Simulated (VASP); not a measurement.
# As (I2_13) in VASP: notebook

As is run at these levels: PBE; tasks: single point.

Everything below comes from runs of VASP 6.6.1. Logs are shortened: lines on timing, memory, paths and dates and some standing lists are left out, and cuts for length are marked.

## 1. The cell of the first run

It takes space group I2_13 (No. 199, cubic). Conventional cell: a = 5.810 Å, b = 5.810 Å, c = 5.810 Å, α = 90.00°, β = 90.00°, γ = 90.00°. As (site symmetry 3) has 6 As at 2.52 to 3.36 Å within 3.4 Å.

The cell was generated, and may not be a known phase.

## 2. Single point, PBE

Input file INCAR:

```
SYSTEM = As
ALGO = Normal
EDIFF = 1E-7
ENCUT = 520
GGA = PE
ISIF = 2
ISMEAR = 0
LASPH = .TRUE.
LCHARG = .FALSE.
LREAL = .FALSE.
LWAVE = .FALSE.
NBANDS = 18
NELM = 60
PREC = Accurate
SIGMA = 0.02
```

Input file KPOINTS:

```
k-points
0
G
  8 8 8
  0 0 0
```

Input file POSCAR:

```
As
1.0
   -2.9048385124      2.9048385124      2.9048385124
    2.9048385124     -2.9048385124      2.9048385124
    2.9048385124      2.9048385124     -2.9048385124
As
4
Direct
    0.0729483895      0.0729483895      0.0729483895
    0.5000000000      0.0000000000      0.4270516105
    0.0000000000      0.4270516105      0.5000000000
    0.4270516105      0.5000000000      0.0000000000
```

Potentials or basis: VASP PAW PBE potentials, release 64 (As).

On the command line:

```
> cat potpaw_PBE.64/As/POTCAR > POTCAR
> mpirun -np 1 vasp_std > vasp.out
```

OUTCAR:

```text
SYSTEM = As
   EDIFF = 1E-7
   ENCUT = 520
   GGA = PE
   ISIF = 2
   ISMEAR = 0
   LASPH = .TRUE.
   LREAL = .FALSE.
   NELM = 60
   PREC = Accurate

 ion  position               nearest neighbor table
   1  0.073  0.073  0.073-   2 2.52   3 2.52   4 2.52
   2  0.500  0.000  0.427-   3 2.52   4 2.52   1 2.52
   3  0.000  0.427  0.500-   4 2.52   2 2.52   1 2.52
   4  0.427  0.500  0.000-   2 2.52   3 2.52   1 2.52

  LATTYP: Found a body centered cubic cell.
 ALAT       =     5.8096770248

  Lattice vectors:

 A1 = (  -2.9048385124,   2.9048385124,   2.9048385124)
 A2 = (   2.9048385124,  -2.9048385124,   2.9048385124)
 A3 = (   2.9048385124,   2.9048385124,  -2.9048385124)

Analysis of symmetry for initial positions (statically):
=====================================================================
 Subroutine PRICEL returns:
 Original cell was already a primitive cell.

 Routine SETGRP: Setting up the symmetry group for a
 body centered cubic supercell.

 Subroutine GETGRP returns: Found 12 space group operations
 (whereof  3 operations were pure point group operations)
 out of a pool of 48 trial point group operations.

The static configuration has the point symmetry C_3 .
 The point group associated with its full space group is T   .

Analysis of symmetry for dynamics (positions and initial velocities):
=====================================================================
 Subroutine PRICEL returns:
 Original cell was already a primitive cell.

 Routine SETGRP: Setting up the symmetry group for a
 body centered cubic supercell.

 Subroutine GETGRP returns: Found 12 space group operations
 (whereof  3 operations were pure point group operations)
 out of a pool of 48 trial point group operations.

The dynamic configuration has the point symmetry C_3 .
 The point group associated with its full space group is T   .

 Subroutine INISYM returns: Found 12 space group operations
 (whereof  3 operations are pure point group operations),
 and found     1 'primitive' translations

----------------------------------------------------------------------------------------

                                     Primitive cell

  volume of cell :      98.0451

  direct lattice vectors                    reciprocal lattice vectors
    -2.904838512  2.904838512  2.904838512     0.000000000  0.172126608  0.172126608
     2.904838512 -2.904838512  2.904838512     0.172126608  0.000000000  0.172126608
     2.904838512  2.904838512 -2.904838512     0.172126608  0.172126608  0.000000000

  length of vectors
     5.031327891  5.031327891  5.031327891     0.243423784  0.243423784  0.243423784

  position of ions in fractional coordinates (direct lattice)
     0.072948389  0.072948389  0.072948389
     0.500000000  0.000000000  0.427051611
     0.000000000  0.427051611  0.500000000
     0.427051611  0.500000000  0.000000000

  ion indices of the primitive-cell ions
   primitive index   ion index
                 1           1
                 2           2
                 3           3
                 4           4

----------------------------------------------------------------------------------------

 KPOINTS: k-points

Automatic generation of k-mesh.
 Grid dimensions read from file:
 generate k-points for:    8    8    8

 Generating k-lattice:

  Cartesian coordinates                     Fractional coordinates (reciprocal lattice)
     0.000000000  0.021515826  0.021515826     0.125000000  0.000000000  0.000000000
     0.021515826  0.000000000  0.021515826     0.000000000  0.125000000  0.000000000
     0.021515826  0.021515826  0.000000000     0.000000000  0.000000000  0.125000000

  Length of vectors
     0.030427973  0.030427973  0.030427973

  Shift w.r.t. Gamma in fractional coordinates (k-lattice)
     0.000000000  0.000000000  0.000000000

 Subroutine IBZKPT returns following result:
 ===========================================

 Found     35 irreducible k-points:

 Following reciprocal coordinates:
            Coordinates               Weight
  0.000000  0.000000  0.000000      1.000000
  0.125000  0.000000  0.000000     12.000000
  0.250000  0.000000  0.000000     12.000000
  0.375000  0.000000  0.000000     12.000000
  0.500000  0.000000  0.000000      6.000000
  0.125000  0.125000  0.000000     24.000000
[... 16 lines left out ...]
  0.500000  0.500000  0.125000     12.000000
 -0.375000  0.500000  0.125000     24.000000
 [... further k-points ...]
   k-points           NKPTS =     35   k-points in BZ     NKDIM =     35   number of bands    NBANDS=     18
   number of dos      NEDOS =    301   number of ions     NIONS =      4
   total plane-waves  NPLWV =  64000
   dimension x,y,z NGX =    40 NGY =   40 NGZ =   40
   dimension x,y,z NGXF=    80 NGYF=   80 NGZF=   80
   ions per type =               4
   NGX,Y,Z   is equivalent  to a cutoff of  13.22, 13.22, 13.22 a.u.
   NGXF,Y,Z  is equivalent  to a cutoff of  26.43, 26.43, 26.43 a.u.
 SYSTEM =  As
   PREC   = accura    normal or accurate (medium, high low for compatibility)
   ISTART =      0    job   : 0-new  1-cont  2-samecut
   ICHARG =      2    charge: 1-file 2-atom 10-const
   ISPIN  =      1    spin polarized calculation?
   LNONCOLLINEAR =      F non collinear calculations
   LSORBIT =      F    spin-orbit coupling
   LASPH  =      T    aspherical Exc in radial PAW
   ENCUT  =  520.0 eV  38.22 Ry    6.18 a.u.   9.35  9.35  9.35*2*pi/ulx,y,z
   NELM   =     60;   NELMIN=  2; NELMDL= -5     # of ELM steps
   EDIFF  = 0.1E-06   stopping-criterion for ELM
   LREAL  =      F    real-space projection
   EDIFFG = 0.1E-05   stopping-criterion for IOM
   NSW    =      0    number of steps for IOM
   IBRION =     -1    ionic relax: 0-MD 1-quasi-New 2-CG
   NFREE  =      0    steps in history (QN), initial steepest desc. (CG)
   ISIF   =      2    stress and relaxation
   ISYM   =      2    0-nonsym 1-usesym 2-fastsym
   POTIM  = 0.5000    time-step for ionic-motion
   TEBEG  =    0.0;   TEEND  =   0.0 temperature during run
   PSTRESS=    0.0 pullay stress
   NELECT =      20.0000    total number of electrons
   NUPDOWN=      -1.0000    fix difference up-down
   EMIN   =  10.00;   EMAX   =-10.00  energy-range for DOS
   EFERMI =   0.00;   METHOD = LEGACY
   ISMEAR =     0;   SIGMA  =   0.02  broadening in eV -4-tet -1-fermi 0-gaus
   EFERMI_NEDOS =   21; number of points for ismear=-14 and -15
   IALGO  =     38    algorithm
   IMIX   =      4    mixing-type and parameters
     AMIX     =   0.40;   BMIX     =  1.00
     AMIX_MAG =   1.60;   BMIX_MAG =  1.00
  volume/ion in A,a.u.               =      24.51       165.41
  Fermi-wavevector in a.u.,A,eV,Ry     =   0.963702  1.821133 12.636028  0.928722
  Thomas-Fermi vector in A             =   2.093270
   LORBIT       =      0    0 simple, 1 ext, 2 COOP (PROOUT), +10 PAW based schemes
   GGA     = PE    functional components
   LHFCALC =     F    Hartree Fock is set to
   AEXX    =    0.0000 exact exchange contribution
   IVDW    =     0    specifies the selected vdW correction
   LEPSILON=     F    determine dielectric tensor
   LRPA    =     F    only Hartree local field effects (RPA)
 non-spin polarized calculation
 Gauss-broadening in eV      SIGMA  =   0.02
  energy-cutoff  :      520.00
  volume of cell :       98.05
 maximum number of plane-waves:      2659
 NGX is ok and might be reduce to    40

 number of electron      20.0000003 magnetization

 Free energy of the ion-electron system (eV)
  ---------------------------------------------------
  ext. energy  EPLUGINS =         0.00000000
  ---------------------------------------------------
  free energy    TOTEN  =       -18.54462675 eV

  energy without entropy =      -18.54462675  energy(sigma->0) =      -18.54462675

 E-fermi :   3.7633     XC(G=0):  -9.2911

 val. band max:        3.6113810018   @ k =  -0.3750   0.3750   0.2500
 cond. band min:       4.4226021928   @ k =  -0.2500   0.2500   0.1250
 fundamental gap:      0.8112211910
 Fermi energy:         3.7633150456

 k-point     1 :       0.0000    0.0000    0.0000
  band No.  band energies     occupation
      1     -10.3119      2.00000
      2      -5.3112      2.00000
      3      -5.3112      2.00000
      4      -5.3112      2.00000
      5      -0.1760      2.00000
      6      -0.1760      2.00000
[... 10 lines left out ...]
     17      11.1720      0.00000
     18      11.1720      0.00000

 k-point     2 :       0.1250    0.0000    0.0000
  band No.  band energies     occupation
      1     -10.2113      2.00000
      2      -6.0149      2.00000
      3      -5.4252      2.00000
      4      -4.8144      2.00000
      5      -0.2210      2.00000
      6      -0.1195      2.00000
[... 10 lines left out ...]
     17      10.3430      0.00000
     18      10.7269      0.00000

 k-point     3 :       0.2500    0.0000    0.0000
  band No.  band energies     occupation
      1      -9.9200      2.00000
      2      -6.8182      2.00000
      3      -5.6740      2.00000
      4      -4.5787      2.00000
      5      -0.3669      2.00000
      6      -0.1993      2.00000
[... 10 lines left out ...]
     17       9.5044      0.00000
     18      10.2432      0.00000

 k-point     4 :       0.3750    0.0000    0.0000
  band No.  band energies     occupation
      1      -9.4893      2.00000
      2      -7.5944      2.00000
      3      -5.8922      2.00000
      4      -4.5224      2.00000
      5      -0.6152      2.00000
      6      -0.2043      2.00000
[... 375 lines left out ...]
      4      -3.8719      2.00000
      5      -1.1097      2.00000
      6      -0.2578      2.00000
[... 10 lines left out ...]
     17       9.7471      0.00000
     18      10.6756      0.00000

 k-point    23 :       0.5000    0.5000    0.1250
  band No.  band energies     occupation
      1      -9.0978      2.00000
      2      -8.0089      2.00000
      3      -6.3375      2.00000
      4      -4.0287      2.00000
      5      -1.1473      2.00000
      6       0.0853      2.00000
[... 10 lines left out ...]
     17      10.0434      0.00000
     18      11.2180      0.00000

 k-point    24 :      -0.3750    0.5000    0.1250
  band No.  band energies     occupation
      1      -9.0530      2.00000
      2      -7.9324      2.00000
      3      -6.5935      2.00000
      4      -3.7555      2.00000
      5      -1.2487      2.00000
      6      -0.0880      2.00000
[... 10 lines left out ...]
     17      10.2497      0.00000
     18      11.0684      0.00000

 [... further k-points ...]

------------------------ aborting loop because EDIFF is reached ----------------------------------------

  FORCE on cell =-STRESS in cart. coord.  units (eV):
  Direction    XX          YY          ZZ          XY          YZ          ZX
  --------------------------------------------------------------------------------------
  -------------------------------------------------------------------------------------
  Total        0.1458361      0.1458361      0.1458361     -0.0000000     -0.0000000      0.0000000
  in kB        2.3831411      2.3831411      2.3831411     -0.0000000     -0.0000000      0.0000000
  external PRESSURE =       2.3831411 kB  Pullay stress =       0.0000000 kB

 VOLUME and BASIS-vectors are now :
 -----------------------------------------------------------------------------
  energy-cutoff  :      520.00
  volume of cell :       98.05
      direct lattice vectors                 reciprocal lattice vectors
    -2.904838512  2.904838512  2.904838512     0.000000000  0.172126608  0.172126608
     2.904838512 -2.904838512  2.904838512     0.172126608  0.000000000  0.172126608
     2.904838512  2.904838512 -2.904838512     0.172126608  0.172126608  0.000000000

 POSITION                                       TOTAL-FORCE (eV/Angst)
 -----------------------------------------------------------------------------------
      0.21190      0.21190      0.21190        -0.027731     -0.027731     -0.027731
     -0.21190      2.69294      0.21190         0.027731      0.027731     -0.027731
      2.69294      0.21190     -0.21190         0.027731     -0.027731      0.027731
      0.21190     -0.21190      2.69294        -0.027731      0.027731      0.027731
 -----------------------------------------------------------------------------------
    total drift:                                0.000000      0.000000      0.000000

  FREE ENERGIE OF THE ION-ELECTRON SYSTEM (eV)
  ---------------------------------------------------
  free  energy   TOTEN  =       -18.5446267510 eV

  energy  without entropy=      -18.5446267510  energy(sigma->0) =      -18.54462675
```

Wall time 39 s (1 thread of AMD EPYC 9R45 (Zen 5), shared host); peak memory 0.21 GiB.

Results:

* Free energy: -18.5446 eV
* Pressure: 0.2 GPa
* Largest force: 0.048 eV/Å
* Band gap on the k mesh: 0.81 eV (least direct gap 1.38 eV)

Forces in eV/Å, atoms in the order of the input:
```
As  -0.028 -0.028 -0.028
As   0.028  0.028 -0.028
As   0.028 -0.028  0.028
As  -0.028  0.028  0.028
```

A k mesh can miss the band edges.

## 3. Single point, PBE

Input file INCAR:

```
ALGO = Normal
EDIFF = 1E-7
ENCUT = 520
GGA = PE
ISIF = 2
ISMEAR = 0
LASPH = True
LCHARG = False
LREAL = False
LWAVE = False
NBANDS = 30
NELM = 60
PREC = Accurate
SIGMA = 0.1
```

Input file KPOINTS:

```
k-points
0
Gamma
  4 4 2
```

Input file POSCAR:

```
As
1.0
   -2.9048385124      2.9048385124      2.9048385124
    2.9048385124     -2.9048385124      2.9048385124
    5.8096770248      5.8096770248      0.0000000000
As
8
Direct
    0.0364741947      0.0364741947      0.0364741947
    0.5364741947      0.5364741947      0.5364741947
    0.2864741947      0.7864741947      0.2135258053
    0.7864741947      0.2864741947      0.7135258053
    0.7500000000      0.1770516105      0.2500000000
    0.2500000000      0.6770516105      0.7500000000
    0.4270516105      0.5000000000      1.0000000000
    0.9270516105      0.0000000000      0.5000000000
```

Potentials or basis: VASP PAW PBE potentials, release 64 (As).

On the command line:

```
> cat potpaw_PBE.64/As/POTCAR > POTCAR
> mpirun -np 1 vasp_std > vasp.out
```

OUTCAR:

```text
EDIFF = 1E-7
   ENCUT = 520
   GGA = PE
   ISIF = 2
   ISMEAR = 0
   LASPH = True
   LREAL = False
   NELM = 60
   PREC = Accurate

 ion  position               nearest neighbor table
   1  0.036  0.036  0.036-   5 2.52   7 2.52   3 2.52
   2  0.536  0.536  0.536-   6 2.52   8 2.52   4 2.52
   3  0.286  0.786  0.214-   5 2.52   7 2.52   1 2.52
   4  0.786  0.286  0.714-   6 2.52   8 2.52   2 2.52
   5  0.750  0.177  0.250-   8 2.52   3 2.52   1 2.52
   6  0.250  0.677  0.750-   7 2.52   4 2.52   2 2.52
   7  0.427  0.500  0.000-   6 2.52   3 2.52   1 2.52
   8  0.927  0.000  0.500-   5 2.52   4 2.52   2 2.52

  LATTYP: Found a base centered orthorhombic cell.
 ALAT       =     5.8096770248
 B/A-ratio  =     1.4142135624
 C/A-ratio  =     1.4142135624

  Lattice vectors:

 A1 = (  -2.9048385124,   2.9048385124,   2.9048385124)
 A2 = (   2.9048385124,  -2.9048385124,   2.9048385124)
 A3 = (   5.8096770248,   5.8096770248,   0.0000000000)
[... 192 lines left out ...]

 val. band max:        3.3504242018   @ k =   0.5000   0.2500   0.5000
 cond. band min:       4.5259398121   @ k =   0.2500  -0.0000   0.5000
 fundamental gap:      1.1755156103
 Fermi energy:         3.8495635061

 k-point     1 :       0.0000    0.0000    0.0000
  band No.  band energies     occupation
      1     -10.3140      2.00000
      2      -9.1887      2.00000
      3      -8.0222      2.00000
      4      -5.9754      2.00000
      5      -5.3158      2.00000
      6      -5.3157      2.00000
[... 451 lines left out ...]
     29       8.0688      0.00000
     30       8.0688      0.00000

------------------------ aborting loop because EDIFF is reached ----------------------------------------

  FORCE on cell =-STRESS in cart. coord.  units (eV):
  Direction    XX          YY          ZZ          XY          YZ          ZX
  --------------------------------------------------------------------------------------
  -------------------------------------------------------------------------------------
  Total       -0.0780761      0.1292102      0.4966307     -0.0068977      0.0000000      0.0000000
  in kB       -0.6379293      1.0557267      4.0577774     -0.0563583      0.0000000      0.0000000
  external PRESSURE =       1.4918583 kB  Pullay stress =       0.0000000 kB

 VOLUME and BASIS-vectors are now :
 -----------------------------------------------------------------------------
  energy-cutoff  :      520.00
  volume of cell :      196.09
      direct lattice vectors                 reciprocal lattice vectors
    -2.904838512  2.904838512  2.904838512    -0.086063304  0.086063304  0.172126608
     2.904838512 -2.904838512  2.904838512     0.086063304 -0.086063304  0.172126608
     5.809677025  5.809677025  0.000000000     0.086063304  0.086063304  0.000000000

 POSITION                                       TOTAL-FORCE (eV/Angst)
 -----------------------------------------------------------------------------------
      0.21190      0.21190      0.21190         0.030871     -0.081411     -0.093024
      3.11674      3.11674      3.11674         0.030871     -0.081411     -0.093024
      2.69294     -0.21190      3.11674        -0.030871      0.081411     -0.093024
      2.69294      5.59777      3.11674        -0.030871      0.081411     -0.093024
     -0.21190      3.11674      2.69294        -0.013361      0.004795      0.093024
      5.59777      3.11674      2.69294        -0.013361      0.004795      0.093024
      0.21190     -0.21190      2.69294         0.013361     -0.004795      0.093024
      0.21190      5.59777      2.69294         0.013361     -0.004795      0.093024
 -----------------------------------------------------------------------------------
    total drift:                                0.000000      0.000000      0.000080

  FREE ENERGIE OF THE ION-ELECTRON SYSTEM (eV)
  ---------------------------------------------------
  free  energy   TOTEN  =       -37.1371120499 eV

  energy  without entropy=      -37.1371120499  energy(sigma->0) =      -37.13711205
```

It took 54 s on 1 thread of AMD EPYC 9R45 (Zen 5), shared host; peak memory 0.29 GiB.

What came out:

```yaml
Free_energy: -37.1371 eV
Pressure: 0.1 GPa
Largest_force: 0.127 eV/Å
Band_gap_on_the_k_mesh: 1.18 eV
```

Forces on the atoms (eV/Å):
```
As   0.031 -0.081 -0.093
As   0.031 -0.081 -0.093
As  -0.031  0.081 -0.093
As  -0.031  0.081 -0.093
As  -0.013  0.005  0.093
As  -0.013  0.005  0.093
As   0.013 -0.005  0.093
As   0.013 -0.005  0.093
```

A k mesh can miss the band edges.
